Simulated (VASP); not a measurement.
# ZrSi2 (Cmcm) in VASP: settings compared

ZrSi2 is run at these levels: PBE, PBEsol; tasks: relaxation of cell and atoms.

All numbers are computed with VASP 6.6.1; they aren't measurements. Logs are shortened: lines on timing, memory, paths and dates and some standing lists are left out, and cuts for length are marked.

### 1 The cell of the first run

Symmetry: Cmcm, No. 63, orthorhombic system. The conventional cell has a = 3.706 Å, b = 14.735 Å, c = 3.672 Å, α = 90.00°, β = 90.00°, γ = 90.00°. Zr (site symmetry m2m) has 10 Si at 2.72 to 2.97 Å and 6 Zr at 3.61 to 3.71 Å within 3.8 Å. Si (site symmetry m2m) has 2 Si at 2.40 Å and 6 Zr at 2.72 to 2.97 Å within 3.2 Å. Si (site symmetry m2m) has 8 Si at 2.61 to 3.45 Å and 4 Zr at 2.81 to 2.83 Å within 3.5 Å.

### 2 Relaxation of cell and atoms, PBE

Input file INCAR:

```
  ALGO = Normal
  EDIFF = 1E-6
  EDIFFG = -0.01
  ENCUT = 600
  GGA = PE
  IBRION = 2
  ISIF = 3
  ISMEAR = -1
  LASPH = True
  LCHARG = False
  LREAL = False
  LWAVE = False
  NELM = 60
  NSW = 80
  PREC = Accurate
  SIGMA = 0.1
```

Input file KPOINTS:

```
k-points
0
Gamma
  6 6 6
```

Input file POSCAR:

```
ZrSi2
1.0
    1.8530000000     -7.3675000000      0.0000000000
    1.8530000000      7.3675000000      0.0000000000
    0.0000000000      0.0000000000      3.6720000000
Zr Si
2 4
Direct
    0.8946000000      0.1054000000      0.2500000000
    0.1054000000      0.8946000000      0.7500000000
    0.5522000000      0.4478000000      0.2500000000
    0.4478000000      0.5522000000      0.7500000000
    0.2496000000      0.7504000000      0.2500000000
    0.7504000000      0.2496000000      0.7500000000
```

Potentials or basis: VASP PAW PBE potentials, release 64 (Zr_sv, Si).

The run is started by

```
> cat potpaw_PBE.64/Zr_sv/POTCAR potpaw_PBE.64/Si/POTCAR > POTCAR
> mpirun -np 1 vasp_std > vasp.out
```

OUTCAR:

```text
EDIFF = 1E-6
   EDIFFG = -0.01
   ENCUT = 600
   GGA = PE
   IBRION = 2
   ISIF = 3
   ISMEAR = -1
   LASPH = True
   LREAL = False
   NELM = 60
   NSW = 80
   PREC = Accurate

 ion  position               nearest neighbor table
   1  0.895  0.105  0.250-   4 2.72   4 2.72   4 2.72   4 2.72   6 2.81   6 2.81   5 2.83   5 2.83
                             3 2.97   3 2.97   2 3.61   2 3.61
   2  0.105  0.895  0.750-   3 2.72   3 2.72   3 2.72   3 2.72   5 2.81   5 2.81   6 2.83   6 2.83
                             4 2.97   4 2.97   1 3.61   1 3.61
   3  0.552  0.448  0.250-   4 2.40   4 2.40   2 2.72   2 2.72   2 2.72   2 2.72   1 2.97   1 2.97

   4  0.448  0.552  0.750-   3 2.40   3 2.40   1 2.72   1 2.72   1 2.72   1 2.72   2 2.97   2 2.97

   5  0.250  0.750  0.250-   6 2.61   6 2.61   6 2.61   6 2.61   2 2.81   2 2.81   1 2.83   1 2.83

   6  0.750  0.250  0.750-   5 2.61   5 2.61   5 2.61   5 2.61   1 2.81   1 2.81   2 2.83   2 2.83

  LATTYP: Found a base centered orthorhombic cell.
 ALAT       =     3.7060000000
 B/A-ratio  =     3.9759848894
 C/A-ratio  =     0.9908256881

  Lattice vectors:

 A1 = (   1.8530000000,  -7.3675000000,   0.0000000000)
 A2 = (   1.8530000000,   7.3675000000,   0.0000000000)
 A3 = (   0.0000000000,   0.0000000000,   3.6720000000)

Analysis of symmetry for initial positions (statically):
=====================================================================
 Subroutine PRICEL returns:
 Original cell was already a primitive cell.

 Routine SETGRP: Setting up the symmetry group for a
 base centered orthorhombic supercell.

 Subroutine GETGRP returns: Found  8 space group operations
 (whereof  4 operations were pure point group operations)
 out of a pool of  8 trial point group operations.

The static configuration has the point symmetry C_2h.
 The point group associated with its full space group is D_2h.

Analysis of symmetry for dynamics (positions and initial velocities):
=====================================================================
 Subroutine PRICEL returns:
 Original cell was already a primitive cell.

 Routine SETGRP: Setting up the symmetry group for a
 base centered orthorhombic supercell.

 Subroutine GETGRP returns: Found  8 space group operations
 (whereof  4 operations were pure point group operations)
 out of a pool of  8 trial point group operations.

The dynamic configuration has the point symmetry C_2h.
 The point group associated with its full space group is D_2h.

 Subroutine INISYM returns: Found  8 space group operations
 (whereof  4 operations are pure point group operations),
 and found     1 'primitive' translations

----------------------------------------------------------------------------------------

                                     Primitive cell

  volume of cell :     100.2601

  direct lattice vectors                    reciprocal lattice vectors
     1.853000000 -7.367500000  0.000000000     0.269832704 -0.067865626  0.000000000
     1.853000000  7.367500000  0.000000000     0.269832704  0.067865626  0.000000000
     0.000000000  0.000000000  3.672000000     0.000000000  0.000000000  0.272331155

  length of vectors
     7.596951050  7.596951050  3.672000000     0.278236287  0.278236287  0.272331155

  position of ions in fractional coordinates (direct lattice)
     0.894600000  0.105400000  0.250000000
     0.105400000  0.894600000  0.750000000
     0.552200000  0.447800000  0.250000000
     0.447800000  0.552200000  0.750000000
     0.249600000  0.750400000  0.250000000
     0.750400000  0.249600000  0.750000000

  ion indices of the primitive-cell ions
   primitive index   ion index
                 1           1
                 2           2
                 3           3
                 4           4
                 5           5
                 6           6

----------------------------------------------------------------------------------------

 KPOINTS: k-points

Automatic generation of k-mesh.
 Grid dimensions read from file:
 generate k-points for:    6    6    6

 Generating k-lattice:

  Cartesian coordinates                     Fractional coordinates (reciprocal lattice)
     0.044972117 -0.011310938  0.000000000     0.166666667  0.000000000  0.000000000
     0.044972117  0.011310938  0.000000000     0.000000000  0.166666667  0.000000000
     0.000000000  0.000000000  0.045388526     0.000000000  0.000000000  0.166666667

  Length of vectors
     0.046372714  0.046372714  0.045388526

  Shift w.r.t. Gamma in fractional coordinates (k-lattice)
     0.000000000  0.000000000  0.000000000

 Subroutine IBZKPT returns following result:
 ===========================================

 Found     52 irreducible k-points:

 Following reciprocal coordinates:
            Coordinates               Weight
  0.000000  0.000000  0.000000      1.000000
  0.166667  0.000000  0.000000      4.000000
  0.333333 -0.000000  0.000000      4.000000
  0.500000  0.000000  0.000000      2.000000
  0.166667  0.166667  0.000000      2.000000
  0.333333  0.166667  0.000000      4.000000
[... 16 lines left out ...]
  0.333333  0.333333  0.166667      4.000000
  0.500000  0.333333  0.166667      8.000000
 [... further k-points ...]
   k-points           NKPTS =     52   k-points in BZ     NKDIM =     52   number of bands    NBANDS=     24
   number of dos      NEDOS =    301   number of ions     NIONS =      6
   total plane-waves  NPLWV = 122880
   dimension x,y,z NGX =    64 NGY =   64 NGZ =   30
   dimension x,y,z NGXF=   128 NGYF=  128 NGZF=   60
   ions per type =               2   4
   NGX,Y,Z   is equivalent  to a cutoff of  14.01, 14.01, 13.58 a.u.
   NGXF,Y,Z  is equivalent  to a cutoff of  28.01, 28.01, 27.16 a.u.
 SYSTEM =  unknown system
   PREC   = accura    normal or accurate (medium, high low for compatibility)
   ISTART =      0    job   : 0-new  1-cont  2-samecut
   ICHARG =      2    charge: 1-file 2-atom 10-const
   ISPIN  =      1    spin polarized calculation?
   LNONCOLLINEAR =      F non collinear calculations
   LSORBIT =      F    spin-orbit coupling
   LASPH  =      T    aspherical Exc in radial PAW
   ENCUT  =  600.0 eV  44.10 Ry    6.64 a.u.  15.17 15.17  7.33*2*pi/ulx,y,z
   NELM   =     60;   NELMIN=  2; NELMDL= -5     # of ELM steps
   EDIFF  = 0.1E-05   stopping-criterion for ELM
   LREAL  =      F    real-space projection
   EDIFFG = -.1E-01   stopping-criterion for IOM
   NSW    =     80    number of steps for IOM
   IBRION =      2    ionic relax: 0-MD 1-quasi-New 2-CG
   NFREE  =      1    steps in history (QN), initial steepest desc. (CG)
   ISIF   =      3    stress and relaxation
   ISYM   =      2    0-nonsym 1-usesym 2-fastsym
   POTIM  = 0.5000    time-step for ionic-motion
   TEBEG  =    0.0;   TEEND  =   0.0 temperature during run
   PSTRESS=    0.0 pullay stress
   NELECT =      40.0000    total number of electrons
   NUPDOWN=      -1.0000    fix difference up-down
   EMIN   =  10.00;   EMAX   =-10.00  energy-range for DOS
   EFERMI =   0.00;   METHOD = LEGACY
   ISMEAR =    -1;   SIGMA  =   0.10  broadening in eV -4-tet -1-fermi 0-gaus
   EFERMI_NEDOS =   21; number of points for ismear=-14 and -15
   IALGO  =     38    algorithm
   IMIX   =      4    mixing-type and parameters
     AMIX     =   0.40;   BMIX     =  1.00
     AMIX_MAG =   1.60;   BMIX_MAG =  1.00
  volume/ion in A,a.u.               =      16.71       112.76
  Fermi-wavevector in a.u.,A,eV,Ry     =   1.205180  2.277461 19.761917  1.452460
  Thomas-Fermi vector in A             =   2.340884
   LORBIT       =      0    0 simple, 1 ext, 2 COOP (PROOUT), +10 PAW based schemes
   GGA     = PE    functional components
   LHFCALC =     F    Hartree Fock is set to
   AEXX    =    0.0000 exact exchange contribution
   IVDW    =     0    specifies the selected vdW correction
   LEPSILON=     F    determine dielectric tensor
   LRPA    =     F    only Hartree local field effects (RPA)
 conjugate gradient relaxation of ions
 non-spin polarized calculation
  energy-cutoff  :      600.00
  volume of cell :      100.26
 maximum number of plane-waves:      3386
 NGX is ok and might be reduce to    64

--------------------------------------- Ionic step        1  -------------------------------------------

 number of electron      40.0000000 magnetization

 Free energy of the ion-electron system (eV)
  ---------------------------------------------------
  ext. energy  EPLUGINS =         0.00000000
  ---------------------------------------------------
  free energy    TOTEN  =       -42.72853532 eV

  energy without entropy =      -42.67768113  energy(sigma->0) =      -42.70310822

 E-fermi :  10.0335     XC(G=0): -11.2731

 val. band max:       10.0306671319   @ k =   0.3333   0.3333   0.0000
 cond. band min:      10.0506117739   @ k =   0.0000   0.0000   0.1667
 fundamental gap:      0.0199446420
 Fermi energy:        10.0335197881

 k-point     1 :       0.0000    0.0000    0.0000
  band No.  band energies     occupation
      1     -38.7370      2.00000
      2     -38.7245      2.00000
      3     -16.9739      2.00000
      4     -16.8300      2.00000
      5     -16.8079      2.00000
      6     -16.8076      2.00000
[... 637 lines left out ...]
     23      11.7034      0.00000
     24      12.2259      0.00000

 [... further k-points ...]

------------------------ aborting loop because EDIFF is reached ----------------------------------------

  FORCE on cell =-STRESS in cart. coord.  units (eV):
  Direction    XX          YY          ZZ          XY          YZ          ZX
  --------------------------------------------------------------------------------------
  -------------------------------------------------------------------------------------
  Total        0.4525468      0.8396095      0.5585594      0.0000000     -0.0000000      0.0000000
  in kB        7.2317904     13.4171316      8.9258942      0.0000000     -0.0000000      0.0000000
  external PRESSURE =       9.8582721 kB  Pullay stress =       0.0000000 kB
[... 101 lines left out ...]
  FREE ENERGIE OF THE ION-ELECTRON SYSTEM (eV)
  ---------------------------------------------------
  free  energy   TOTEN  =       -42.7326299611 eV

  energy  without entropy=      -42.6816760029  energy(sigma->0) =      -42.70715298

[... ionic steps 4 to 8 ...]

--------------------------------------- Ionic step        9  -------------------------------------------

 number of electron      40.0000000 magnetization

------------------------ aborting loop because EDIFF is reached ----------------------------------------

  FORCE on cell =-STRESS in cart. coord.  units (eV):
  Direction    XX          YY          ZZ          XY          YZ          ZX
  --------------------------------------------------------------------------------------
  -------------------------------------------------------------------------------------
  Total       -0.0202638     -0.0199226     -0.0112066      0.0000000      0.0000000      0.0000000
  in kB       -0.3216915     -0.3162758     -0.1779073      0.0000000      0.0000000      0.0000000
  external PRESSURE =      -0.2719582 kB  Pullay stress =       0.0000000 kB
[... 65 lines left out ...]
  energy  without entropy=      -42.6837527717  energy(sigma->0) =      -42.70891617

--------------------------------------- Ionic step       11  -------------------------------------------

 number of electron      40.0000000 magnetization

 Free energy of the ion-electron system (eV)
  ---------------------------------------------------
  ext. energy  EPLUGINS =         0.00000000
  ---------------------------------------------------
  free energy    TOTEN  =       -42.73409381 eV

  energy without entropy =      -42.68379340  energy(sigma->0) =      -42.70894360

 E-fermi :   9.9645     XC(G=0): -11.2479

 val. band max:        9.9446533767   @ k =   0.0000   0.0000   0.1667
 cond. band min:       9.9877952747   @ k =   0.3333   0.3333   0.0000
 fundamental gap:      0.0431418980
 Fermi energy:         9.9645420011

 k-point     1 :       0.0000    0.0000    0.0000
  band No.  band energies     occupation
      1     -38.8269      2.00000
      2     -38.8145      2.00000
      3     -17.0567      2.00000
      4     -16.9200      2.00000
      5     -16.8977      2.00000
      6     -16.8932      2.00000
[... 637 lines left out ...]
     23      11.6491      0.00000
     24      12.1191      0.00000

 [... further k-points ...]

------------------------ aborting loop because EDIFF is reached ----------------------------------------

  FORCE on cell =-STRESS in cart. coord.  units (eV):
  Direction    XX          YY          ZZ          XY          YZ          ZX
  --------------------------------------------------------------------------------------
  -------------------------------------------------------------------------------------
  Total        0.0154777     -0.0203597      0.0160294      0.0000000      0.0000000      0.0000000
  in kB        0.2458127     -0.3233478      0.2545747      0.0000000      0.0000000      0.0000000
  external PRESSURE =       0.0590132 kB  Pullay stress =       0.0000000 kB
[... 21 lines left out ...]
  FREE ENERGIE OF THE ION-ELECTRON SYSTEM (eV)
  ---------------------------------------------------
  free  energy   TOTEN  =       -42.7340938076 eV

  energy  without entropy=      -42.6837933966  energy(sigma->0) =      -42.70894360

 reached required accuracy - stopping structural energy minimisation
```

Run time: 10 min. Hardware: 1 thread of Intel Xeon 6975P-C (Granite Rapids), shared host; peak memory 0.43 GiB.

What came out:

```
Free energy                           : -42.7341 eV
Relaxed volume                        : 16.81 Å³/atom
Relaxed cell                          : a = 7.615 Å, b = 7.615 Å, c = 3.674 Å, α = 90.00°, β = 90.00°, γ = 151.74°
Space group after relaxing (to 0.1 Å) : Cmcm (No. 63)
Energy gained by relaxing             : 0.9 meV/atom
Ionic steps                           : 11
Pressure after relaxing               : 0.0 GPa
Band gap on the k mesh                : zero (bands 20 and 21 overlap by 0.78 eV)
```

Forces on the atoms (eV/Å):
```
Zr   0.000 -0.003  0.000
Zr   0.000  0.003  0.000
Si   0.000  0.002  0.000
Si   0.000 -0.002  0.000
Si   0.000  0.000  0.000
Si   0.000  0.000  0.000
```

Step by step:
| step | energy change (eV) | largest force (eV/Å) | pressure (GPa) | volume (Å³) |
| --- | --- | --- | --- | --- |
| 1 | 0.0000 | 0.1784 | 0.99 | 100.26 |
| 2 | -0.0022 | 0.0315 | -1.02 | 101.76 |
| 3 | -0.0041 | 0.0871 | -0.22 | 101.14 |
| 4 | -0.0050 | 0.0368 | -0.04 | 100.99 |
| 5 | -0.0051 | 0.0211 | 0.04 | 100.91 |
| 6 | -0.0055 | 0.0086 | 0.00 | 100.92 |
| 7 | -0.0055 | 0.0134 | -0.02 | 100.92 |
| 8 | -0.0055 | 0.0140 | -0.02 | 100.92 |
| 9 | -0.0055 | 0.0161 | -0.03 | 100.92 |
| 10 | -0.0055 | 0.0155 | -0.02 | 100.92 |
| 11 | -0.0056 | 0.0030 | 0.01 | 100.88 |

Final structure:
```xyz
6
Lattice="1.8589 -7.3844 0.0000 1.8589 7.3844 0.0000 0.0000 0.0000 3.6745" Properties=species:S:1:pos:R:3 pbc="T T T"
Zr    1.8589   -5.8324    0.9186
Zr    1.8589    5.8324    2.7559
Si    1.8589   -0.7866    0.9186
Si    1.8589    0.7866    2.7559
Si    1.8589    3.6897    0.9186
Si    1.8589   -3.6897    2.7559
```

PBE usually gives volumes a little too large and moduli too small. Zero-point motion and thermal expansion aren't in these numbers.

### 3 Relaxation of cell and atoms, PBEsol

Input file INCAR:

```
ALGO     = Normal         # electronic algorithm
EDIFF    = 1E-6           # SCF threshold, eV
EDIFFG   = -0.01          # ionic threshold
ENCUT    = 600            # plane-wave cutoff, eV
GGA      = PS             # functional
IBRION   = 2              # ionic algorithm
ISIF     = 3              # what is computed and relaxed
ISMEAR   = -1             # smearing method
LASPH    = T              # aspherical terms in the spheres
LCHARG   = F              # write CHGCAR
LREAL    = F              # projectors in reciprocal space
LWAVE    = F              # write WAVECAR
NELM     = 100            # most SCF steps
NSW      = 80             # ionic steps
PREC     = Accurate       # precision mode
SIGMA    = 0.1            # smearing width, eV
```

KPOINTS is that of step 2.

POSCAR is that of step 2.

Potentials or basis: VASP PAW PBE potentials, release 64 (Zr_sv, Si).

The run is started by

```
> cat potpaw_PBE.64/Zr_sv/POTCAR potpaw_PBE.64/Si/POTCAR > POTCAR
> mpirun -np 1 vasp_std > vasp.out
```

It took 8.7 min on 1 thread of Intel Xeon 6975P-C (Granite Rapids), shared host; peak memory 0.42 GiB.

Results (log left out):

* Free energy: -45.7250 eV
* Relaxed volume: 16.33 Å³/atom
* Relaxed cell: a = 7.500 Å, b = 7.500 Å, c = 3.653 Å, α = 90.00°, β = 90.00°, γ = 151.52°
* Space group after relaxing (to 0.1 Å): Cmcm (No. 63)
* Energy gained by relaxing: 4.3 meV/atom
* Ionic steps: 8
* Pressure after relaxing: 0.0 GPa
* Largest force after relaxing: 0.003 eV/Å
* Band gap on the k mesh: zero (bands 20 and 21 overlap by 0.83 eV)

Forces in eV/Å, atoms in the order of the input:
```
Zr   0.000  0.003  0.000
Zr   0.000 -0.003  0.000
Si   0.000  0.002  0.000
Si   0.000 -0.002  0.000
Si   0.000 -0.002  0.000
Si   0.000  0.002  0.000
```

Step by step:
```
step  energy change (eV)  largest force (eV/Å)  pressure (GPa)  volume (Å³)
   1              0.0000                0.2081           -2.54       100.26
   2             -0.0055                0.1895            2.71        96.46
   3             -0.0187                0.1990            0.22        98.17
   4             -0.0228                0.0971            0.08        98.15
   5             -0.0241                0.0165           -0.04        98.13
   6             -0.0256                0.0045           -0.02        98.05
   7             -0.0256                0.0098           -0.01        98.03
   8             -0.0257                0.0034            0.04        98.01
```

Final structure:
```
Zr Si
1.0
     1.84510   -7.26989    0.00000
     1.84510    7.26989    0.00000
     0.00000    0.00000    3.65326
Zr Si
2 4
Direct
  0.89562 0.10438 0.25000
  0.10438 0.89562 0.75000
  0.55425 0.44575 0.25000
  0.44575 0.55425 0.75000
  0.25007 0.74993 0.25000
  0.74993 0.25007 0.75000
```

Levels at points of the mesh, in eV from the Fermi level:
```csv
k point,band 17,band 18,band 19,band 20,band 21,band 22,band 23,band 24
"(0.00, 0.00, 0.00)",-2.44,-2.40,-2.30,0.01,1.05,1.39,1.48,1.58
"(0.50, 0.00, 0.00)",-1.75,-1.57,-0.87,-0.49,-0.44,0.96,1.01,2.12
"(0.50, 0.50, 0.00)",-2.67,-1.92,-1.46,0.39,0.96,1.14,1.43,1.71
"(0.00, 0.00, 0.50)",-1.97,-1.97,-0.08,-0.08,0.25,0.25,1.57,1.57
"(0.50, 0.00, 0.50)",-3.21,-3.21,-2.21,-2.21,2.23,2.23,3.10,3.10
"(0.50, 0.50, 0.50)",-2.32,-2.32,-0.96,-0.96,0.10,0.10,2.31,2.31
```

Caveat: the PAW data sets were made with another functional, which shifts forces and pressure a little.

The gap in the log of VASP goes by the Fermi energy; the results here count the filled bands.